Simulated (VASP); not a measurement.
# GaN (Fm-3m) in VASP: a series of runs

The runs below take GaN through single point, with PBE-based screened hybrid with 5 % exact exchange, PBEsol, HSE06, PBE-based screened hybrid with 35 % exact exchange.

Program: VASP 6.6.1. These are calculated values, not measurements. Logs are shortened: lines on timing, memory, paths and dates and some standing lists are left out, and cuts for length are marked.

**1. The cell of the first run**

It takes space group Fm-3m (No. 225, cubic). The conventional cell has a = 4.217 Å, b = 4.217 Å, c = 4.217 Å, α = 90.00°, β = 90.00°, γ = 90.00°. Ga (site symmetry m-3m) has 6 N at 2.11 Å within 2.8 Å. Within 2.8 Å of N (site symmetry m-3m) lie 6 Ga at 2.11 Å.

**2. Single point, PBE-based screened hybrid with 5 % exact exchange**

POSCAR

```
GaN
1.0
    0.0000000000      2.1085153689      2.1085153689
    2.1085153689      0.0000000000      2.1085153689
    2.1085153689      2.1085153689      0.0000000000
Ga N
1 1
Direct
    0.5000000000      0.5000000000      0.5000000000
    0.0000000000      0.0000000000      0.0000000000
```

INCAR.step1

```
SYSTEM = GaN
PREC = Accurate
ENCUT = 1000
EDIFF = 1E-5
ISMEAR = 0
SIGMA = 0.01
LREAL = .FALSE.
LASPH = .TRUE.
NELM = 120
ALGO = Normal
ISIF = 2
LWAVE = .TRUE.
GGA = PE
NBANDS = 16
GGA_COMPAT = .FALSE.
```

INCAR.step2

```
SYSTEM = GaN
PREC = Accurate
ENCUT = 1000
EDIFF = 1E-6
ISMEAR = 0
SIGMA = 0.01
LREAL = .FALSE.
LASPH = .TRUE.
NELM = 120
ALGO = Normal
ISIF = 2
LWAVE = .FALSE.
LCHARG = .TRUE.
GGA = PE
LHFCALC = .TRUE.
AEXX = 0.05
HFSCREEN = 0.1
PRECFOCK = Normal
LELF = .TRUE.
LVHAR = .TRUE.
ISTART = 1
NBANDS = 16
GGA_COMPAT = .FALSE.
```

KPOINTS

```
regular mesh
0
G
  6 6 6
  0 0 0
```

Potentials or basis: VASP PAW PBE potentials, release 64 (Ga_d, N_h).

The run is started by

```sh
$ cat potpaw_PBE.64/Ga_d/POTCAR potpaw_PBE.64/N_h/POTCAR > POTCAR
$ cp INCAR.step1 INCAR
$ mpirun -np 1 vasp_std > vasp.out
$ cp INCAR.step2 INCAR
$ mpirun -np 1 vasp_std > vasp.out
```

OUTCAR:

```text
SYSTEM = GaN
   PREC = Accurate
   ENCUT = 1000
   EDIFF = 1E-6
   ISMEAR = 0
   LREAL = .FALSE.
   LASPH = .TRUE.
   NELM = 120
   ISIF = 2
   GGA = PE
   LHFCALC = .TRUE.
   AEXX = 0.05
   HFSCREEN = 0.1
   PRECFOCK = Normal
   ISTART = 1

 ion  position               nearest neighbor table
   1  0.500  0.500  0.500-   2 2.11   2 2.11   2 2.11   2 2.11   2 2.11   2 2.11
   2  0.000  0.000  0.000-   1 2.11   1 2.11   1 2.11   1 2.11   1 2.11   1 2.11

  LATTYP: Found a face centered cubic cell.
 ALAT       =     4.2170307378

  Lattice vectors:

 A1 = (   0.0000000000,   2.1085153689,   2.1085153689)
 A2 = (   2.1085153689,   0.0000000000,   2.1085153689)
 A3 = (   2.1085153689,   2.1085153689,   0.0000000000)

Analysis of symmetry for initial positions (statically):
=====================================================================
 Subroutine PRICEL returns:
 Original cell was already a primitive cell.

 Routine SETGRP: Setting up the symmetry group for a
 face centered cubic supercell.

 Subroutine GETGRP returns: Found 48 space group operations
 (whereof 48 operations were pure point group operations)
 out of a pool of 48 trial point group operations.

The static configuration has the point symmetry O_h .

Analysis of symmetry for dynamics (positions and initial velocities):
=====================================================================
 Subroutine PRICEL returns:
 Original cell was already a primitive cell.

 Routine SETGRP: Setting up the symmetry group for a
 face centered cubic supercell.

 Subroutine GETGRP returns: Found 48 space group operations
 (whereof 48 operations were pure point group operations)
 out of a pool of 48 trial point group operations.

The dynamic configuration has the point symmetry O_h .

 Subroutine INISYM returns: Found 48 space group operations
 (whereof 48 operations are pure point group operations),
 and found     1 'primitive' translations

----------------------------------------------------------------------------------------

                                     Primitive cell

  volume of cell :      18.7482

  direct lattice vectors                    reciprocal lattice vectors
     0.000000000  2.108515369  2.108515369    -0.237133676  0.237133676  0.237133676
     2.108515369  0.000000000  2.108515369     0.237133676 -0.237133676  0.237133676
     2.108515369  2.108515369  0.000000000     0.237133676  0.237133676 -0.237133676

  length of vectors
     2.981891031  2.981891031  2.981891031     0.410727575  0.410727575  0.410727575

  position of ions in fractional coordinates (direct lattice)
     0.500000000  0.500000000  0.500000000
     0.000000000  0.000000000  0.000000000

  ion indices of the primitive-cell ions
   primitive index   ion index
                 1           1
                 2           2

----------------------------------------------------------------------------------------

 KPOINTS: regular mesh

Automatic generation of k-mesh.
 Grid dimensions read from file:
 generate k-points for:    6    6    6

 Generating k-lattice:

  Cartesian coordinates                     Fractional coordinates (reciprocal lattice)
    -0.039522279  0.039522279  0.039522279     0.166666667  0.000000000  0.000000000
     0.039522279 -0.039522279  0.039522279     0.000000000  0.166666667  0.000000000
     0.039522279  0.039522279 -0.039522279     0.000000000  0.000000000  0.166666667

  Length of vectors
     0.068454596  0.068454596  0.068454596

  Shift w.r.t. Gamma in fractional coordinates (k-lattice)
     0.000000000  0.000000000  0.000000000

 Subroutine IBZKPT returns following result:
 ===========================================

 Found     16 irreducible k-points:

 Following reciprocal coordinates:
            Coordinates               Weight
  0.000000  0.000000  0.000000      1.000000
  0.166667  0.000000  0.000000      8.000000
  0.333333  0.000000  0.000000      8.000000
  0.500000  0.000000  0.000000      4.000000
  0.166667  0.166667  0.000000      6.000000
  0.333333  0.166667  0.000000     24.000000
[... 8 lines left out ...]
 -0.333333  0.333333  0.166667     24.000000
 -0.333333  0.500000  0.166667     12.000000
   k-points           NKPTS =     16   k-points in BZ     NKDIM =    216   number of bands    NBANDS=     16
   number of dos      NEDOS =    301   number of ions     NIONS =      2
   total plane-waves  NPLWV =  32768
   dimension x,y,z NGX =    32 NGY =   32 NGZ =   32
   dimension x,y,z NGXF=    64 NGYF=   64 NGZF=   64
   ions per type =               1   1
   NGX,Y,Z   is equivalent  to a cutoff of  17.84, 17.84, 17.84 a.u.
   NGXF,Y,Z  is equivalent  to a cutoff of  35.68, 35.68, 35.68 a.u.
 SYSTEM =  GaN
   PREC   = accura    normal or accurate (medium, high low for compatibility)
   ISTART =      1    job   : 0-new  1-cont  2-samecut
   ICHARG =      0    charge: 1-file 2-atom 10-const
   ISPIN  =      1    spin polarized calculation?
   LNONCOLLINEAR =      F non collinear calculations
   LSORBIT =      F    spin-orbit coupling
   LASPH  =      T    aspherical Exc in radial PAW
   ENCUT  = 1000.0 eV  73.50 Ry    8.57 a.u.   7.69  7.69  7.69*2*pi/ulx,y,z
   NELM   =    120;   NELMIN=  2; NELMDL=  0     # of ELM steps
   EDIFF  = 0.1E-05   stopping-criterion for ELM
   LREAL  =      F    real-space projection
   EDIFFG = 0.1E-04   stopping-criterion for IOM
   NSW    =      0    number of steps for IOM
   IBRION =     -1    ionic relax: 0-MD 1-quasi-New 2-CG
   NFREE  =      0    steps in history (QN), initial steepest desc. (CG)
   ISIF   =      2    stress and relaxation
   ISYM   =      3    0-nonsym 1-usesym 2-fastsym
   POTIM  = 0.5000    time-step for ionic-motion
   TEBEG  =    0.0;   TEEND  =   0.0 temperature during run
   PSTRESS=    0.0 pullay stress
   NELECT =      18.0000    total number of electrons
   NUPDOWN=      -1.0000    fix difference up-down
   EMIN   =  10.00;   EMAX   =-10.00  energy-range for DOS
   EFERMI =   0.00;   METHOD = LEGACY
   ISMEAR =     0;   SIGMA  =   0.01  broadening in eV -4-tet -1-fermi 0-gaus
   EFERMI_NEDOS =   21; number of points for ismear=-14 and -15
   IALGO  =     38    algorithm
   IMIX   =      1    mixing-type and parameters
     AMIX     =   0.40;   BMIX     =  1.00
     AMIX_MAG =   1.60;   BMIX_MAG =  1.00
  volume/ion in A,a.u.               =       9.37        63.26
  Fermi-wavevector in a.u.,A,eV,Ry     =   1.615024  3.051952 35.488097  2.608302
  Thomas-Fermi vector in A             =   2.709838
   LORBIT       =      0    0 simple, 1 ext, 2 COOP (PROOUT), +10 PAW based schemes
   GGA     = PE    functional components
   LHFCALC =     T    Hartree Fock is set to
   PRECFOCK=normal    Normal, Fast or Accurate (Low or Medium for compatibility)
   ENCUT4O =  -1.0   cutoff for four orbital integrals eV
   NKREDX  =     1    reduce k-point grid by
   NKREDY  =     1    reduce k-point grid by
   NKREDZ  =     1    reduce k-point grid by
   AEXX    =    0.0500 exact exchange contribution
   HFSCREEN=    0.1000 screening length (either q_TF or 0.3 A-1)
   HFSCREENC=   0.1000 screening length for correlation (either q_TF or 0.3 A-1)
   ENCUTFOCK=  -1.0 apply spherical cutoff to Coloumb kernel
   IVDW    =     0    specifies the selected vdW correction
   LEPSILON=     F    determine dielectric tensor
   LRPA    =     F    only Hartree local field effects (RPA)
 non-spin polarized calculation
 Gauss-broadening in eV      SIGMA  =   0.01
  energy-cutoff  :     1000.00
  volume of cell :       18.75
 maximum number of plane-waves:      1363
  NGX = 24; NGY = 24; NGZ = 24

 number of electron      18.0000002 magnetization

 Free energy of the ion-electron system (eV)
  ---------------------------------------------------
  ext. energy  EPLUGINS =         0.00000000
  ---------------------------------------------------
  free energy    TOTEN  =       -11.78225069 eV

  energy without entropy =      -11.78225069  energy(sigma->0) =      -11.78225069

 E-fermi :   8.2681     XC(G=0): -12.6071

 val. band max:        8.1816514636   @ k =  -0.1667   0.1667   0.0000
 cond. band min:       9.1044003159   @ k =   0.5000   0.5000   0.0000
 fundamental gap:      0.9227488522
 Fermi energy:         8.2680965843

 k-point     1 :       0.0000    0.0000    0.0000
  band No.  band energies     occupation
      1      -9.5436      2.00000
      2      -6.2887      2.00000
      3      -6.2887      2.00000
      4      -6.2887      2.00000
      5      -6.2046      2.00000
      6      -6.2046      2.00000
[... 8 lines left out ...]
     15      24.5739      0.00000
     16      24.5739      0.00000

 k-point     2 :       0.1667    0.0000    0.0000
  band No.  band energies     occupation
      1      -8.9996      2.00000
      2      -6.3087      2.00000
      3      -6.2916      2.00000
      4      -6.2916      2.00000
      5      -6.2094      2.00000
      6      -6.2094      2.00000
[... 8 lines left out ...]
     15      25.1909      0.00000
     16      25.1909      0.00000

 k-point     3 :       0.3333    0.0000    0.0000
  band No.  band energies     occupation
      1      -7.5710      2.00000
      2      -6.3994      2.00000
      3      -6.3994      2.00000
      4      -6.3458      2.00000
      5      -6.1141      2.00000
      6      -6.1141      2.00000
[... 8 lines left out ...]
     15      28.2274      0.00000
     16      28.2274      0.00000

 k-point     4 :       0.5000    0.0000    0.0000
  band No.  band energies     occupation
      1      -6.4946      2.00000
      2      -6.4568      2.00000
      3      -6.4568      2.00000
      4      -6.3408      2.00000
      5      -6.0614      2.00000
      6      -6.0614      2.00000
[... 8 lines left out ...]
     15      31.8589      0.00000
     16      31.8589      0.00000
[... 172 lines left out ...]
 k-point    14 :       0.5000    0.3333    0.1667
  band No.  band energies     occupation
      1      -7.6462      2.00000
      2      -6.3608      2.00000
      3      -6.3070      2.00000
      4      -6.1835      2.00000
      5      -6.0887      2.00000
      6      -5.0016      2.00000
[... 8 lines left out ...]
     15      30.6975      0.00000
     16      33.0518      0.00000

 k-point    15 :      -0.3333    0.3333    0.1667
  band No.  band energies     occupation
      1      -7.5509      2.00000
      2      -6.3612      2.00000
      3      -6.2749      2.00000
      4      -6.2590      2.00000
      5      -6.0404      2.00000
      6      -4.0564      2.00000
[... 8 lines left out ...]
     15      27.4405      0.00000
     16      34.7368      0.00000

 k-point    16 :      -0.3333    0.5000    0.1667
  band No.  band energies     occupation
      1      -7.7912      2.00000
      2      -6.3859      2.00000
      3      -6.2228      2.00000
      4      -6.1571      2.00000
      5      -6.0044      2.00000
      6      -3.3246      2.00000
[... 8 lines left out ...]
     15      30.4899      0.00000
     16      36.4928      0.00000

------------------------ aborting loop because EDIFF is reached ----------------------------------------

  FORCE on cell =-STRESS in cart. coord.  units (eV):
  Direction    XX          YY          ZZ          XY          YZ          ZX
  --------------------------------------------------------------------------------------
  -------------------------------------------------------------------------------------
  Total        0.8212677      0.8212677      0.8212677      0.0000000      0.0000000      0.0000000
  in kB       70.1835024     70.1835024     70.1835024      0.0000000      0.0000000      0.0000000
  external PRESSURE =      70.1835024 kB  Pullay stress =       0.0000000 kB

 VOLUME and BASIS-vectors are now :
 -----------------------------------------------------------------------------
  energy-cutoff  :     1000.00
  volume of cell :       18.75
      direct lattice vectors                 reciprocal lattice vectors
     0.000000000  2.108515369  2.108515369    -0.237133676  0.237133676  0.237133676
     2.108515369  0.000000000  2.108515369     0.237133676 -0.237133676  0.237133676
     2.108515369  2.108515369  0.000000000     0.237133676  0.237133676 -0.237133676

 POSITION                                       TOTAL-FORCE (eV/Angst)
 -----------------------------------------------------------------------------------
      2.10852      2.10852      2.10852         0.000000      0.000000      0.000000
      0.00000      0.00000      0.00000        -0.000000     -0.000000      0.000000
 -----------------------------------------------------------------------------------
    total drift:                                0.000005     -0.000008      0.000023

  FREE ENERGIE OF THE ION-ELECTRON SYSTEM (eV)
  ---------------------------------------------------
  free  energy   TOTEN  =       -11.7822506935 eV

  energy  without entropy=      -11.7822506935  energy(sigma->0) =      -11.78225069
```

Wall time 23 min (1 thread of Intel Xeon Platinum 8488C (Sapphire Rapids), shared host); peak memory 0.3 GiB.

Results:

```yaml
Free_energy: -11.7823 eV
Pressure: 7.0 GPa
Band_gap_on_the_k_mesh: 0.92 eV (least direct gap 3.15 eV)
```

Caveat: the k points lie up to 0.43 Å⁻¹ apart; the PAW data sets were made with another functional, which shifts forces and pressure a little.

**3. Single point, PBEsol**

INCAR

```
ALGO = Normal ; EDIFF = 1E-7
ENCUT = 520 ; GGA = PS
ISIF = 2 ; ISMEAR = 0
LASPH = True ; LCHARG = False
LREAL = False ; LWAVE = False
NBANDS = 16 ; NELM = 100
PREC = Accurate ; SIGMA = 0.01
```

KPOINTS

```
k-points
0
Gamma
  8 8 8
```

POSCAR is that of step 2.

Potentials or basis: VASP PAW PBE potentials, release 64 (Ga_d, N).

The run is started by

```sh
$ cat potpaw_PBE.64/Ga_d/POTCAR potpaw_PBE.64/N/POTCAR > POTCAR
$ mpirun -np 1 vasp_std > vasp.out
```

Wall time 7.7 s (1 thread of Intel Xeon Platinum 8259CL at 2.50GHz (Skylake/Cascade Lake), shared host); peak memory 0.14 GiB.

It converged, with:

* Free energy: -12.2580 eV
* Pressure: 0.9 GPa
* Band gap on the k mesh: 0.57 eV (least direct gap 2.84 eV)

Levels at points of the mesh, in eV from the valence-band top:
| k point | band 7 | band 8 | band 9 | band 10 | band 11 | band 12 |
| --- | --- | --- | --- | --- | --- | --- |
| (0.00, 0.00, 0.00) | -0.51 | -0.51 | -0.51 | 2.33 | 14.66 | 14.66 |
| (0.50, 0.00, 0.00) | -8.34 | -0.15 | -0.15 | 4.65 | 9.03 | 9.03 |
| (0.50, 0.50, 0.00) | -7.24 | -3.09 | -3.09 | 0.57 | 7.70 | 11.94 |

Caveat: the PAW data sets were made with another functional, which shifts forces and pressure a little.

**4. Single point, HSE06**

POSCAR is that of step 3.

INCAR.step1

```
SYSTEM = GaN
PREC = Accurate ; ENCUT = 520
EDIFF = 1E-5 ; ISMEAR = 0
SIGMA = 0.01 ; LREAL = .False.
LASPH = .True. ; NELM = 80
ALGO = Normal ; ISIF = 2
LWAVE = .True. ; LCHARG = .False.
GGA = PE ; NBANDS = 16
```

INCAR.step2

```
SYSTEM = GaN
PREC = Accurate ; ENCUT = 520
EDIFF = 1E-7 ; ISMEAR = 0
SIGMA = 0.01 ; LREAL = .False.
LASPH = .True. ; NELM = 80
ALGO = Normal ; ISIF = 2
LWAVE = .False. ; LCHARG = .False.
GGA = PE ; LHFCALC = .True.
HFSCREEN = 0.2079 ; PRECFOCK = Normal
ISTART = 1 ; NBANDS = 16
```

KPOINTS

```
regular mesh
0
Gamma
  6 6 6
  0 0 0
```

The run is started by

```sh
$ cat potpaw_PBE.64/Ga_d/POTCAR potpaw_PBE.64/N/POTCAR > POTCAR
$ cp INCAR.step1 INCAR
$ mpirun -np 1 vasp_std > vasp.out
$ cp INCAR.step2 INCAR
$ mpirun -np 1 vasp_std > vasp.out
```

Wall time 31 min (1 thread of Intel Xeon Platinum 8259CL at 2.50GHz (Skylake/Cascade Lake), shared host); peak memory 0.25 GiB.

Results (log left out):

| Quantity | Value |
| --- | --- |
| Free energy | -13.7799 eV |
| Pressure | -0.5 GPa |
| Band gap on the k mesh | 1.89 eV (least direct gap 4.16 eV) |

Levels at points of the mesh, in eV from the valence-band top:
```csv
k point,band 6,band 7,band 8,band 9,band 10,band 11,band 12,band 13
"(0.00, 0.00, 0.00)",-16.23,-0.53,-0.53,-0.53,3.62,16.17,16.17,16.17
"(0.50, 0.00, 0.00)",-15.68,-8.98,-0.22,-0.22,5.97,10.64,10.64,11.61
"(0.50, 0.50, 0.00)",-12.63,-7.78,-3.31,-3.31,1.89,8.94,14.05,16.75
```

Caveat: the k points lie up to 0.43 Å⁻¹ apart; the PAW data sets were made with another functional, which shifts forces and pressure a little. A k mesh can miss the band edges.

**5. Single point, PBE-based screened hybrid with 35 % exact exchange**

POSCAR is that of step 4.

INCAR.step1

```
SYSTEM = GaN
PREC     = Accurate       ! precision mode
ENCUT    = 520            ! plane-wave cutoff, eV
EDIFF    = 1E-5           ! SCF threshold, eV
ISMEAR   = 0              ! smearing method
SIGMA    = 0.01           ! smearing width, eV
LREAL    = .False.        ! projectors in reciprocal space
LASPH    = .True.         ! aspherical terms in the spheres
NELM     = 60             ! most SCF steps
ALGO     = Normal         ! electronic algorithm
ISIF     = 2              ! what is computed and relaxed
LWAVE    = .True.         ! write WAVECAR
LCHARG   = .False.        ! write CHGCAR
NBANDS   = 16             ! bands
GGA      = PE             ! functional
```

INCAR.step2

```
SYSTEM = GaN
PREC     = Accurate       ! precision mode
ENCUT    = 520            ! plane-wave cutoff, eV
EDIFF    = 1E-6           ! SCF threshold, eV
ISMEAR   = 0              ! smearing method
SIGMA    = 0.01           ! smearing width, eV
LREAL    = .False.        ! projectors in reciprocal space
LASPH    = .True.         ! aspherical terms in the spheres
NELM     = 60             ! most SCF steps
ALGO     = Normal         ! electronic algorithm
ISIF     = 2              ! what is computed and relaxed
LWAVE    = .False.        ! write WAVECAR
LCHARG   = .False.        ! write CHGCAR
GGA      = PE             ! functional
LHFCALC  = .True.         ! exact exchange
AEXX     = 0.35           ! exact-exchange fraction
HFSCREEN = 0.3            ! screening, 1/A
PRECFOCK = Normal       
NBANDS   = 16             ! bands
ISTART   = 1
```

KPOINTS

```
Automatic mesh
0
Gamma
  6 6 6
  0 0 0
```

The run is started by

```sh
$ cat potpaw_PBE.64/Ga_d/POTCAR potpaw_PBE.64/N/POTCAR > POTCAR
$ cp INCAR.step1 INCAR
$ mpirun -np 1 vasp_std > vasp.out
$ cp INCAR.step2 INCAR
$ mpirun -np 1 vasp_std > vasp.out
```

Wall time 31 min (1 thread of Intel Xeon Platinum 8259CL at 2.50GHz (Skylake/Cascade Lake), shared host); peak memory 0.25 GiB.

Results (log left out):

```
Free energy            : -14.3619 eV
Pressure               : -3.1 GPa
Band gap on the k mesh : 2.13 eV (least direct gap 4.41 eV)
```

Levels at points of the mesh, in eV from the valence-band top:
```csv
k point,band 5,band 6,band 7,band 8,band 9,band 10,band 11,band 12,band 13,band 14
"(0.00, 0.00, 0.00)",-17.07,-17.07,-0.52,-0.52,-0.52,3.88,16.40,16.40,16.40,18.45
"(0.50, 0.00, 0.00)",-16.88,-16.17,-9.13,-0.24,-0.24,6.18,10.92,10.92,12.06,18.44
"(0.50, 0.50, 0.00)",-16.82,-13.18,-7.91,-3.37,-3.37,2.13,9.09,14.48,17.23,17.23
```

Caveat: the k points lie up to 0.43 Å⁻¹ apart; the PAW data sets were made with another functional, which shifts forces and pressure a little. A k mesh can miss the band edges.

**6. Overview**

```csv
level,potentials or basis,k mesh,cutoff (eV),grid for exact exchange (PRECFOCK),share of exact exchange,screening parameter,gap on the mesh (eV),pressure (GPa)
PBE-based screened hybrid with 5 % exact exchange,"VASP PAW PBE potentials, release 64 (Ga_d, N_h)",6 × 6 × 6,1000,Normal,0.05,0.1 1/Å,0.92,7.0
PBEsol,"VASP PAW PBE potentials, release 64 (Ga_d, N)",8 × 8 × 8,520,-,-,-,0.57,0.9
HSE06,"VASP PAW PBE potentials, release 64 (Ga_d, N)",6 × 6 × 6,520,Normal,0.25,0.2079 1/Å,1.89,-0.5
PBE-based screened hybrid with 35 % exact exchange,"VASP PAW PBE potentials, release 64 (Ga_d, N)",6 × 6 × 6,520,Normal,0.35,0.3 1/Å,2.13,-3.1
```

Alike in all rows: task single point; no spin polarisation; cell as given; smearing gaussian 0.01 eV.

Caveats: some runs use coarse meshes; the PAW data sets were made with another functional, which shifts forces and pressure a little.

Absolute energies hang on the potentials; compare differences alone.
